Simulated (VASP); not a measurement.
# CaO (R3m) in VASP: single point with HSE06

Aim: the single point of CaO with HSE06.

All numbers are computed with VASP 6.6.1; they aren't measurements. Logs are shortened: lines on timing, memory, paths and dates and some standing lists are left out, and cuts for length are marked.

### 1 The cell of the first run

Symmetry: R3m, No. 160, trigonal system. The conventional cell has a = 3.747 Å, b = 3.747 Å, c = 8.900 Å, α = 90.00°, β = 90.00°, γ = 120.00°. Within 3.0 Å of Ca (site symmetry 3m) lie 4 O at 2.26 to 2.28 Å. O (site symmetry 3m) has 4 Ca at 2.26 to 2.28 Å within 3.0 Å.

### 2 Single point, HSE06 (epitaxial 111 strain +1.7%)

File POSCAR:

```
CaO
1.0
   -0.0537137623      2.5960290530      2.5960290530
    2.5960290530     -0.0537137623      2.5960290530
    2.5960290530      2.5960290530     -0.0537137623
Ca O
1 1
Direct
   -0.0017977602     -0.0017977602     -0.0017977602
    0.2517977602      0.2517977602      0.2517977602
```

File INCAR.step1:

```
PREC = Accurate
ENCUT = 520
EDIFF = 1E-5
ISMEAR = 0
SIGMA = 0.01
LREAL = False
LASPH = True
NELM = 60
ALGO = Normal
ISIF = 2
LWAVE = True
LCHARG = False
GGA = PE
NBANDS = 15
```

File INCAR.step2:

```
PREC = Accurate
ENCUT = 520
EDIFF = 1E-6
ISMEAR = 0
SIGMA = 0.01
LREAL = False
LASPH = True
NELM = 60
ALGO = Normal
ISIF = 2
LWAVE = False
LCHARG = False
GGA = PE
LHFCALC = True
HFSCREEN = 0.2079
PRECFOCK = Normal
ISTART = 1
NBANDS = 15
```

File KPOINTS:

```
regular mesh
0
Gamma
  6 6 6
```

Potentials or basis: VASP PAW PBE potentials, release 64 (Ca_sv, O).

On the command line:

```sh
$ cat potpaw_PBE.64/Ca_sv/POTCAR potpaw_PBE.64/O/POTCAR > POTCAR
$ cp INCAR.step1 INCAR
$ mpirun -np 1 vasp_std > vasp.out
$ cp INCAR.step2 INCAR
$ mpirun -np 1 vasp_std > vasp.out
```

OUTCAR:

```text
PREC = Accurate
   ENCUT = 520
   EDIFF = 1E-6
   ISMEAR = 0
   LREAL = False
   LASPH = True
   NELM = 60
   ISIF = 2
   GGA = PE
   LHFCALC = True
   HFSCREEN = 0.2079
   PRECFOCK = Normal
   ISTART = 1

 ion  position               nearest neighbor table
   1  0.998  0.998  0.998-   2 2.26   2 2.28   2 2.28   2 2.28
   2  0.252  0.252  0.252-   1 2.26   1 2.28   1 2.28   1 2.28

  LATTYP: Found a trigonal (rhomboedric) cell.
 ALAT       =     3.6717324053
 COS(alpha) =     0.4792066841

  Lattice vectors:

 A1 = (  -0.0537137623,   2.5960290530,   2.5960290530)
 A2 = (   2.5960290530,  -0.0537137623,   2.5960290530)
 A3 = (   2.5960290530,   2.5960290530,  -0.0537137623)

Analysis of symmetry for initial positions (statically):
=====================================================================
 Subroutine PRICEL returns:
 Original cell was already a primitive cell.

 Routine SETGRP: Setting up the symmetry group for a
 trigonal (rhombohedral) supercell.

 Subroutine GETGRP returns: Found  6 space group operations
 (whereof  6 operations were pure point group operations)
 out of a pool of 12 trial point group operations.

The static configuration has the point symmetry C_3v.

Analysis of symmetry for dynamics (positions and initial velocities):
=====================================================================
 Subroutine PRICEL returns:
 Original cell was already a primitive cell.

 Routine SETGRP: Setting up the symmetry group for a
 trigonal (rhombohedral) supercell.

 Subroutine GETGRP returns: Found  6 space group operations
 (whereof  6 operations were pure point group operations)
 out of a pool of 12 trial point group operations.

The dynamic configuration has the point symmetry C_3v.

 Subroutine INISYM returns: Found  6 space group operations
 (whereof  6 operations are pure point group operations),
 and found     1 'primitive' translations

----------------------------------------------------------------------------------------

                                     Primitive cell

  volume of cell :      36.0770

  direct lattice vectors                    reciprocal lattice vectors
    -0.053713762  2.596029053  2.596029053    -0.186725006  0.190670111  0.190670111
     2.596029053 -0.053713762  2.596029053     0.190670111 -0.186725006  0.190670111
     2.596029053  2.596029053 -0.053713762     0.190670111  0.190670111 -0.186725006

  length of vectors
     3.671732405  3.671732405  3.671732405     0.327988430  0.327988430  0.327988430

  position of ions in fractional coordinates (direct lattice)
     0.998202240  0.998202240  0.998202240
     0.251797760  0.251797760  0.251797760

  ion indices of the primitive-cell ions
   primitive index   ion index
                 1           1
                 2           2

----------------------------------------------------------------------------------------

 KPOINTS: regular mesh

Automatic generation of k-mesh.
 Grid dimensions read from file:
 generate k-points for:    6    6    6

 Generating k-lattice:

  Cartesian coordinates                     Fractional coordinates (reciprocal lattice)
    -0.031120834  0.031778352  0.031778352     0.166666667 -0.000000000 -0.000000000
     0.031778352 -0.031120834  0.031778352    -0.000000000  0.166666667 -0.000000000
     0.031778352  0.031778352 -0.031120834    -0.000000000 -0.000000000  0.166666667

  Length of vectors
     0.054664738  0.054664738  0.054664738

  Shift w.r.t. Gamma in fractional coordinates (k-lattice)
     0.000000000  0.000000000  0.000000000

 Subroutine IBZKPT returns following result:
 ===========================================

 Found     32 irreducible k-points:

 Following reciprocal coordinates:
            Coordinates               Weight
  0.000000  0.000000  0.000000      1.000000
  0.166667  0.000000  0.000000      6.000000
  0.333333  0.000000  0.000000      6.000000
  0.500000  0.000000  0.000000      3.000000
  0.166667  0.166667  0.000000      6.000000
  0.333333  0.166667  0.000000     12.000000
[... 16 lines left out ...]
  0.500000  0.500000  0.166667      6.000000
 -0.333333  0.500000  0.166667     12.000000
 [... further k-points ...]
   k-points           NKPTS =     32   k-points in BZ     NKDIM =    216   number of bands    NBANDS=     15
   number of dos      NEDOS =    301   number of ions     NIONS =      2
   total plane-waves  NPLWV =  21952
   dimension x,y,z NGX =    28 NGY =   28 NGZ =   28
   dimension x,y,z NGXF=    56 NGYF=   56 NGZF=   56
   ions per type =               1   1
   NGX,Y,Z   is equivalent  to a cutoff of  12.68, 12.68, 12.68 a.u.
   NGXF,Y,Z  is equivalent  to a cutoff of  25.36, 25.36, 25.36 a.u.
 SYSTEM =  unknown system
   PREC   = accura    normal or accurate (medium, high low for compatibility)
   ISTART =      1    job   : 0-new  1-cont  2-samecut
   ICHARG =      0    charge: 1-file 2-atom 10-const
   ISPIN  =      1    spin polarized calculation?
   LNONCOLLINEAR =      F non collinear calculations
   LSORBIT =      F    spin-orbit coupling
   LASPH  =      T    aspherical Exc in radial PAW
   ENCUT  =  520.0 eV  38.22 Ry    6.18 a.u.   6.83  6.83  6.83*2*pi/ulx,y,z
   NELM   =     60;   NELMIN=  2; NELMDL=  0     # of ELM steps
   EDIFF  = 0.1E-05   stopping-criterion for ELM
   LREAL  =      F    real-space projection
   EDIFFG = 0.1E-04   stopping-criterion for IOM
   NSW    =      0    number of steps for IOM
   IBRION =     -1    ionic relax: 0-MD 1-quasi-New 2-CG
   NFREE  =      0    steps in history (QN), initial steepest desc. (CG)
   ISIF   =      2    stress and relaxation
   ISYM   =      3    0-nonsym 1-usesym 2-fastsym
   POTIM  = 0.5000    time-step for ionic-motion
   TEBEG  =    0.0;   TEEND  =   0.0 temperature during run
   PSTRESS=    0.0 pullay stress
   NELECT =      16.0000    total number of electrons
   NUPDOWN=      -1.0000    fix difference up-down
   EMIN   =  10.00;   EMAX   =-10.00  energy-range for DOS
   EFERMI =   0.00;   METHOD = LEGACY
   ISMEAR =     0;   SIGMA  =   0.01  broadening in eV -4-tet -1-fermi 0-gaus
   EFERMI_NEDOS =   21; number of points for ismear=-14 and -15
   IALGO  =     38    algorithm
   IMIX   =      1    mixing-type and parameters
     AMIX     =   0.40;   BMIX     =  1.00
     AMIX_MAG =   1.60;   BMIX_MAG =  1.00
  volume/ion in A,a.u.               =      18.04       121.73
  Fermi-wavevector in a.u.,A,eV,Ry     =   1.248450  2.359229 21.206425  1.558628
  Thomas-Fermi vector in A             =   2.382536
   LORBIT       =      0    0 simple, 1 ext, 2 COOP (PROOUT), +10 PAW based schemes
   GGA     = PE    functional components
   LHFCALC =     T    Hartree Fock is set to
   PRECFOCK=normal    Normal, Fast or Accurate (Low or Medium for compatibility)
   ENCUT4O =  -1.0   cutoff for four orbital integrals eV
   NKREDX  =     1    reduce k-point grid by
   NKREDY  =     1    reduce k-point grid by
   NKREDZ  =     1    reduce k-point grid by
   AEXX    =    0.2500 exact exchange contribution
   HFSCREEN=    0.2079 screening length (either q_TF or 0.3 A-1)
   HFSCREENC=   0.2079 screening length for correlation (either q_TF or 0.3 A-1)
   ENCUTFOCK=  -1.0 apply spherical cutoff to Coloumb kernel
   IVDW    =     0    specifies the selected vdW correction
   LEPSILON=     F    determine dielectric tensor
   LRPA    =     F    only Hartree local field effects (RPA)
 non-spin polarized calculation
 Gauss-broadening in eV      SIGMA  =   0.01
  energy-cutoff  :      520.00
  volume of cell :       36.08
 maximum number of plane-waves:       983
  NGX = 24; NGY = 24; NGZ = 24

 number of electron      16.0000004 magnetization

 Free energy of the ion-electron system (eV)
  ---------------------------------------------------
  ext. energy  EPLUGINS =         0.00000000
  ---------------------------------------------------
  free energy    TOTEN  =       -14.44492965 eV

  energy without entropy =      -14.44492965  energy(sigma->0) =      -14.44492965

 E-fermi :  -0.5641     XC(G=0):  -7.4090

 val. band max:       -0.6337314282   @ k =   0.5000   0.5000   0.0000
 cond. band min:       3.9821358344   @ k =   0.0000   0.0000   0.0000
 fundamental gap:      4.6158672626
 Fermi energy:        -0.5640855845

 k-point     1 :       0.0000    0.0000    0.0000
  band No.  band energies     occupation
      1     -40.4189      2.00000
      2     -19.8921      2.00000
      3     -19.8876      2.00000
      4     -19.8876      2.00000
      5     -16.8551      2.00000
      6      -1.2759      2.00000
      7      -1.2759      2.00000
      8      -1.1701      2.00000
      9       3.9821      0.00000
     10       9.3649      0.00000
     11       9.3649      0.00000
     12      11.0161      0.00000
     13      11.0161      0.00000
     14      11.0263      0.00000
     15      17.2094      0.00000

 k-point     2 :       0.1667    0.0000    0.0000
  band No.  band energies     occupation
      1     -40.4084      2.00000
      2     -20.1155      2.00000
      3     -19.9041      2.00000
      4     -19.9001      2.00000
      5     -16.6290      2.00000
      6      -1.5173      2.00000
      7      -1.1969      2.00000
      8      -1.1168      2.00000
      9       4.8819      0.00000
     10       9.0169      0.00000
     11       9.1105      0.00000
     12      10.5826      0.00000
     13      11.2573      0.00000
     14      11.3152      0.00000
     15      14.9920      0.00000

 k-point     3 :       0.3333    0.0000    0.0000
  band No.  band energies     occupation
      1     -40.3873      2.00000
      2     -20.4908      2.00000
      3     -19.9319      2.00000
      4     -19.9248      2.00000
      5     -16.2646      2.00000
      6      -1.7228      2.00000
      7      -1.0498      2.00000
      8      -1.0063      2.00000
      9       6.4222      0.00000
     10       8.8418      0.00000
     11       9.0923      0.00000
     12       9.7367      0.00000
     13      11.0954      0.00000
     14      11.2624      0.00000
     15      13.1643      0.00000

 k-point     4 :       0.5000    0.0000    0.0000
  band No.  band energies     occupation
      1     -40.3767      2.00000
      2     -20.6534      2.00000
      3     -19.9457      2.00000
      4     -19.9371      2.00000
      5     -16.1135      2.00000
      6      -1.7189      2.00000
      7      -0.9824      2.00000
      8      -0.9581      2.00000
      9       7.1131      0.00000
     10       8.9607      0.00000
     11       8.9828      0.00000
     12       9.4380      0.00000
     13      10.7412      0.00000
     14      10.9089      0.00000
     15      13.1846      0.00000
[... 307 lines left out ...]
 k-point    22 :      -0.1667    0.3333    0.1667
  band No.  band energies     occupation
      1     -40.3729      2.00000
      2     -20.5887      2.00000
      3     -20.0545      2.00000
      4     -19.9800      2.00000
      5     -16.0346      2.00000
      6      -1.7252      2.00000
      7      -1.0574      2.00000
      8      -0.8199      2.00000
      9       6.3761      0.00000
     10       7.6917      0.00000
     11       9.6812      0.00000
     12      10.6531      0.00000
     13      11.1822      0.00000
     14      11.6243      0.00000
     15      14.5133      0.00000

 k-point    23 :       0.5000    0.5000    0.1667
  band No.  band energies     occupation
      1     -40.3633      2.00000
      2     -20.6830      2.00000
      3     -20.0556      2.00000
      4     -20.0142      2.00000
      5     -15.9491      2.00000
      6      -1.9130      2.00000
      7      -0.8148      2.00000
      8      -0.7692      2.00000
      9       6.0412      0.00000
     10       7.7342      0.00000
     11       9.9911      0.00000
     12      11.0006      0.00000
     13      11.0373      0.00000
     14      12.2159      0.00000
     15      14.8588      0.00000

 k-point    24 :      -0.3333    0.5000    0.1667
  band No.  band energies     occupation
      1     -40.3608      2.00000
      2     -20.6947      2.00000
      3     -20.0864      2.00000
      4     -20.0340      2.00000
      5     -15.8908      2.00000
      6      -1.7554      2.00000
      7      -0.9958      2.00000
      8      -0.6559      2.00000
      9       5.8641      0.00000
     10       7.5818      0.00000
     11      10.0574      0.00000
     12      10.7106      0.00000
     13      11.4155      0.00000
     14      13.4971      0.00000
     15      14.5885      0.00000

 [... further k-points ...]

------------------------ aborting loop because EDIFF is reached ----------------------------------------

  FORCE on cell =-STRESS in cart. coord.  units (eV):
  Direction    XX          YY          ZZ          XY          YZ          ZX
  --------------------------------------------------------------------------------------
  -------------------------------------------------------------------------------------
  Total       -0.1997336     -0.1997336     -0.1997336      0.1772644      0.1772644      0.1772644
  in kB       -8.8701515     -8.8701515     -8.8701515      7.8722958      7.8722958      7.8722958
  external PRESSURE =      -8.8701515 kB  Pullay stress =       0.0000000 kB

 VOLUME and BASIS-vectors are now :
 -----------------------------------------------------------------------------
  energy-cutoff  :      520.00
  volume of cell :       36.08
      direct lattice vectors                 reciprocal lattice vectors
    -0.053713762  2.596029053  2.596029053    -0.186725006  0.190670111  0.190670111
     2.596029053 -0.053713762  2.596029053     0.190670111 -0.186725006  0.190670111
     2.596029053  2.596029053 -0.053713762     0.190670111  0.190670111 -0.186725006

 POSITION                                       TOTAL-FORCE (eV/Angst)
 -----------------------------------------------------------------------------------
      5.12911      5.12911      5.12911        -0.000984     -0.000984     -0.000984
      1.29382      1.29382      1.29382         0.000984      0.000984      0.000984
 -----------------------------------------------------------------------------------
    total drift:                                0.000026      0.000025      0.000023

  FREE ENERGIE OF THE ION-ELECTRON SYSTEM (eV)
  ---------------------------------------------------
  free  energy   TOTEN  =       -14.4449296477 eV

  energy  without entropy=      -14.4449296477  energy(sigma->0) =      -14.44492965
```

It took 76 min on 1 thread of Intel Xeon Platinum 8259CL at 2.50GHz (Skylake/Cascade Lake), shared host; peak memory 0.29 GiB.

What came out:

- Free energy: -14.4449 eV
- Pressure: -0.9 GPa
- Band gap on the k mesh: 4.62 eV (least direct gap 5.15 eV)

Stress tensor (GPa, compression positive):
```
-0.89  0.79  0.79
 0.79 -0.89  0.79
 0.79  0.79 -0.89
```

Caveat: the cell differs from its parent crystal (epitaxial 111 strain +1.7%); the structure was generated, so it needn't be the stable form of CaO; the PAW data sets were made with another functional, which shifts forces and pressure a little.
